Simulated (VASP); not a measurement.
Set up this calculation in VASP 6.6.1, as the native input.

```
Task                   : single point
Functional             : PBEsol
Potentials or basis    : VASP PAW PBE potentials, release 64 (Ga_d, P)
Cutoff                 : 500 eV
k mesh                 : 9 × 9 × 9
Occupations            : gaussian, width 0.02 eV
Spin                   : no spin polarisation
Dipole correction      : no
Further INCAR settings : ALGO = Normal; EDIFF = 1e-06; NBANDS = 26
```

The structure of GaP lies in POSCAR:

```
GaP
1.0
    1.9947188093      1.1516514415      6.6983961086
   -1.9947188093      1.1516514415      6.6983961086
    0.0000000000     -2.3033028830      6.6983961086
Ga P
2 2
Direct
    0.4354621832      0.4354621832      0.4354621832
    0.5645378168      0.5645378168      0.5645378168
    0.0757147943      0.0757147943      0.0757147943
    0.9242852057      0.9242852057      0.9242852057
```

This cell differs from its parent crystal: strained and its atoms moved.

The input as run:

INCAR

```
PREC     = Accurate       # precision mode
ENCUT    = 500            # plane-wave cutoff, eV
EDIFF    = 1E-6           # SCF threshold, eV
ISMEAR   = 0              # smearing method
SIGMA    = 0.02           # smearing width, eV
LREAL    = False          # projectors in reciprocal space
LASPH    = True           # aspherical terms in the spheres
NELM     = 120            # most SCF steps
ALGO     = Normal         # electronic algorithm
ISIF     = 2              # what is computed and relaxed
LWAVE    = False          # write WAVECAR
LCHARG   = False          # write CHGCAR
GGA      = PS             # functional
NBANDS   = 26             # bands
GGA_COMPAT= False
```

KPOINTS

```
regular mesh
0
Gamma
  9 9 9
```

Potentials or basis: VASP PAW PBE potentials, release 64 (Ga_d, P).

Command:

```bash
$ cat potpaw_PBE.64/Ga_d/POTCAR potpaw_PBE.64/P/POTCAR > POTCAR
$ mpirun -np 1 vasp_std > vasp.out
```

It gave:

* Pressure: -5.0 GPa
* Largest force: 1.288 eV/Å
* Band gap on the k mesh: zero (bands 18 and 19 overlap by 0.56 eV)

Caveat: the cell differs from its parent crystal (strained and its atoms moved); the cell stands under tension; semilocal functionals underestimate gaps, and a narrow one can read as zero; the PAW data sets were made with another functional, which shifts forces and pressure a little.

It took 15 min on 1 thread of Intel Xeon 8259CL, on a shared host, peak memory 0.49 GiB.
